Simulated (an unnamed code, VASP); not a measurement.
SiO2 in VASP and in the unnamed code

File POSCAR:

```
SiO2
1.0
    2.8254082387      0.0000000000      0.0000000000
    0.0000000000      2.8254082387      0.0000000000
    0.0000000000      0.0000000000      8.1888873168
Si O
2 4
Direct
    0.5000000000      0.5000000000      0.5000000000
    0.0000000000      0.0000000000      0.0000000000
    0.0000000000      0.5000000000      0.6020425943
    0.5000000000      0.0000000000      0.8979574057
    0.5000000000      0.0000000000      0.3979574057
    0.0000000000      0.5000000000      0.1020425943
```

Contents of INCAR.step1:

```
PREC     = Accurate       # precision mode
ENCUT    = 520            # plane-wave cutoff, eV
EDIFF    = 1E-5           # SCF threshold, eV
ISMEAR   = 0              # smearing method
SIGMA    = 0.01           # smearing width, eV
LREAL    = False          # projectors in reciprocal space
LASPH    = True           # aspherical terms in the spheres
NELM     = 60             # most SCF steps
ALGO     = Normal         # electronic algorithm
ISIF     = 2              # what is computed and relaxed
LWAVE    = True           # write WAVECAR
LCHARG   = False          # write CHGCAR
NBANDS   = 25             # bands
GGA      = PE             # functional
KPAR     = 2
```

Contents of INCAR.step2:

```
PREC     = Accurate       # precision mode
ENCUT    = 520            # plane-wave cutoff, eV
EDIFF    = 1E-6           # SCF threshold, eV
ISMEAR   = 0              # smearing method
SIGMA    = 0.01           # smearing width, eV
LREAL    = False          # projectors in reciprocal space
LASPH    = True           # aspherical terms in the spheres
NELM     = 60             # most SCF steps
ALGO     = Normal         # electronic algorithm
ISIF     = 2              # what is computed and relaxed
LWAVE    = False          # write WAVECAR
LCHARG   = False          # write CHGCAR
GGA      = PE             # functional
LHFCALC  = True           # exact exchange
HFSCREEN = 0.2079         # screening, 1/A
PRECFOCK = Fast         
NBANDS   = 25             # bands
ISTART   = 1            
KPAR     = 2
```

Contents of KPOINTS:

```
regular mesh
0
Gamma
  6 6 2
```

Input for the unnamed code:

```yaml
crystal:
  lattice:
    - [2.8254082387, 0.0, 0.0]
    - [0.0, 2.8254082387, 0.0]
    - [0.0, 0.0, 8.1888873168]
  atoms:
    - { symbol: Si, position: [0.5, 0.5, 0.5] }
    - { symbol: Si, position: [0.0, 0.0, 0.0] }
    - { symbol: O, position: [0.0, 0.5, 0.6020425943] }
    - { symbol: O, position: [0.5, 0.0, 0.8979574057] }
    - { symbol: O, position: [0.5, 0.0, 0.3979574057] }
    - { symbol: O, position: [0.0, 0.5, 0.1020425943] }
kpoints:
  mp_grid: { grid: [6, 6, 2] }
  band_path:
    path:
      - [0.0, 0.0, 0.0]
      - [0.0, 0.5, 0.0]
      - [0.5, 0.5, 0.0]
      - [0.0, 0.0, 0.5]
      - [0.0, 0.5, 0.5]
      - [0.5, 0.5, 0.5]
      - [0.265625, 0.265625, 0.0]
    npoints: 1
hamiltonian:
  xc: hse06
scf:
  occupations: { method: fixed }
  n_extra_bands: 5
output:
  forces: true
  stress: true
  eigenvalues: true
```

Alike in both runs: task single point; functional HSE06; k mesh 6 × 6 × 2; no spin polarisation.

```csv
,VASP,unnamed code
version,VASP 6.6.1,unnamed code
potentials or method,"VASP PAW PBE potentials, release 64 (Si, O)","plane waves, PAW"
plane-wave cutoff (eV),520,420
occupations,"gaussian, width 0.01 eV",fixed
valence electrons in the cell,32,32
```

VASP gave:

| Property | Result |
| --- | --- |
| gap on the k mesh at the Fermi level (eV) | 7.15 |
| pressure (GPa) | 0.2 |
| traceless stress, the component that is largest in VASP (GPa) | 0.22 |
| rms of the force components (eV/Å) | 0.060 |

Task: Estimate the unnamed code's values.

Result: gap on the k mesh at the Fermi level (eV): 7.16; pressure (GPa): 0.0; traceless stress, the component that is largest in VASP (GPa): 0.63; rms of the force components (eV/Å): 0.061.

Atom by atom the forces differ by 0.001 eV/Å (rms over components). The unnamed code's warnings: stress exchange threshold loose, stress scf threshold loose.

How long it took:

|  | VASP | unnamed code |
| --- | --- | --- |
| wall time | not given | 75 s |
| run on | 2 cores (one MPI rank each) | 2 threads |
| processor | Intel Xeon Platinum 8275CL (Skylake/Cascade Lake) | AMD EPYC 7R13 (Zen 3) |
| GPUs | none | 1 NVIDIA H100 GPU |
| launch command | `mpirun -np 2 vasp_std > vasp.out` | not recorded |

Each time is that of a single run on a shared host, so it is rough. A run may also have computed things that aren't shown. The unnamed code was a development build. These times show the scale of the cost.
